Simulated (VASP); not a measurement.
BaTaS3: single point with LDA+U

The system is BaTaS3.

```
Ba Ta S
1.0
     6.84600    0.00000    0.00000
    -3.42300    5.92881    0.00000
     0.00000    0.00000    5.74400
Ba Ta S
2 2 6
Direct
  0.33333 0.66667 0.75000
  0.66667 0.33333 0.25000
  0.00000 0.00000 0.00000
  0.00000 0.00000 0.50000
  0.16860 0.33720 0.25000
  0.83140 0.16860 0.75000
  0.66280 0.83140 0.25000
  0.83140 0.66280 0.75000
  0.16860 0.83140 0.25000
  0.33720 0.16860 0.75000
```

```yaml
Program: VASP 6.6.1
Task: single point
Functional: LDA
Potentials_or_basis: VASP PAW LDA potentials, release 64 (Ba_sv, Ta_pv, S)
Cutoff: 520 eV
k_mesh: 3 × 3 × 4
Occupations: gaussian, width 0.05 eV
Spin: collinear spin
Starting_moments: "[0.0, 0.0, 1.0, 1.0, 0.0, 0.0, 0.0, 0.0, 0.0, 0.0] μB"
Hubbard_terms: Ta d U = 1.0 eV
Dipole_correction: no
Further_INCAR_settings: ALGO = Normal; EDIFF = 1e-07; NBANDS = 54
```

- Pressure: -2.1 GPa
- Largest force: 0.359 eV/Å
- Band gap on the k mesh: zero (filled and empty bands overlap)
- Net moment: 0.00 μB per cell
- Valence electrons inside the program's atomic spheres: Ba 7.80; Ta 8.82; S 3.75

Forces in eV/Å, atoms in the order of the input:
```
Ba   0.000  0.000  0.000
Ba   0.000  0.000  0.000
Ta   0.000  0.000  0.000
Ta   0.000  0.000  0.000
S    0.000  0.359  0.000
S   -0.311  0.179  0.000
S   -0.311 -0.179  0.000
S    0.000 -0.359  0.000
S    0.311 -0.179  0.000
S    0.311  0.179  0.000
```

Stress tensor (GPa, compression positive):
```
-1.47  0.00  0.00
 0.00 -1.47  0.00
 0.00  0.00 -3.34
```

Levels at points of the mesh, in eV from the Fermi level:
Spin up:
| k point | band 35 | band 36 | band 37 | band 38 | band 39 | band 40 | band 41 | band 42 | band 43 | band 44 |
| --- | --- | --- | --- | --- | --- | --- | --- | --- | --- | --- |
| (0.00, 0.00, 0.00) | -2.58 | -1.93 | -1.72 | -1.72 | -1.35 | -0.28 | -0.28 | 0.54 | 0.54 | 1.60 |
| (0.00, 0.00, 0.50) | -1.82 | -1.82 | -1.82 | -1.82 | -0.05 | -0.05 | 0.21 | 0.21 | 0.21 | 0.21 |
Spin down:
```
           k point  band 36  band 37  band 38  band 39  band 40  band 41  band 42  band 43
(0.00, 0.00, 0.00)    -1.93    -1.72    -1.72    -1.35    -0.28    -0.28     0.54     0.54
(0.00, 0.00, 0.50)    -1.82    -1.82    -1.82    -0.05    -0.05     0.21     0.21     0.21
```

Eigenvalues of the final occupation matrices:
```
    site  spin  trace               eigenvalues
site 3 d     1   1.16  0.14 0.14 0.27 0.27 0.34
site 3 d     2   1.16  0.14 0.14 0.27 0.27 0.34
site 4 d     1   1.16  0.14 0.14 0.27 0.27 0.34
site 4 d     2   1.16  0.14 0.14 0.27 0.27 0.34
```

Run time: 9.6 min on 1 thread of Intel Xeon 8481C (shared host), peak memory 0.41 GiB.

Caveat: spin-orbit coupling is left out, which moves the levels of the heavy elements.
